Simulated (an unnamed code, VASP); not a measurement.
# One calculation of TlB, two programs

```
CELL_PARAMETERS angstrom
-1.82791 -1.82840 2.58256
5.48884 -1.80048 2.60643
-1.79961 5.50375 2.61611
ATOMIC_POSITIONS crystal
Tl 0.50013 0.24986 0.25005
Tl 0.00010 0.74996 0.24993
Tl 0.99996 0.25004 0.74996
Tl 0.49999 0.74996 0.75005
B 0.99605 0.99908 0.99975
B 0.50115 0.49937 0.00015
B 0.49871 0.00066 0.49989
B 0.00389 0.50109 0.50022
```

Change from the starting cell: cell x4, atoms moved at random (sigma 0.15 Å) and cell strained at random (1.5 %), then relaxed without symmetry.

Alike in both runs: functional PBE; k mesh 6 × 4 × 4; occupations gaussian, width 0.2 eV; no spin polarisation.

The unnamed code relaxed the structure, and its values are those at the end. VASP's run is a single point on that final structure, the one shown.

|  | VASP | unnamed code |
| --- | --- | --- |
| version | VASP 6.6.1 | unnamed code |
| potentials or method | VASP PAW PBE potentials, release 64 (Tl_d, B) | scalar-relativistic, plane waves, PAW |
| plane-wave cutoff (eV) | 520 | 420 |
| valence electrons in the cell | 64 | 64 |

```csv
,VASP,unnamed code,unnamed code less VASP
gap on the k mesh at the Fermi level (eV),none,none,-
pressure (GPa),0.0,0.0,+0.03
```

A gap of «none» marks a metal or a gap that the smearing closes.

Spin-orbit coupling is off throughout.

Cost of the runs:

- unnamed code: 125 s of wall time on 1 thread of an AMD EPYC 7B13 (Zen 3), started by `dft run input.yaml --threads 1 --pin off --max-ram 2560MiB --backend cpu --events-out ev --progress --plain --runs-dir out`.

Each run was timed once on a host shared with other jobs, which can slow it. The unnamed code's time covers its whole relaxation, of 7 steps. The unnamed code was a development build.
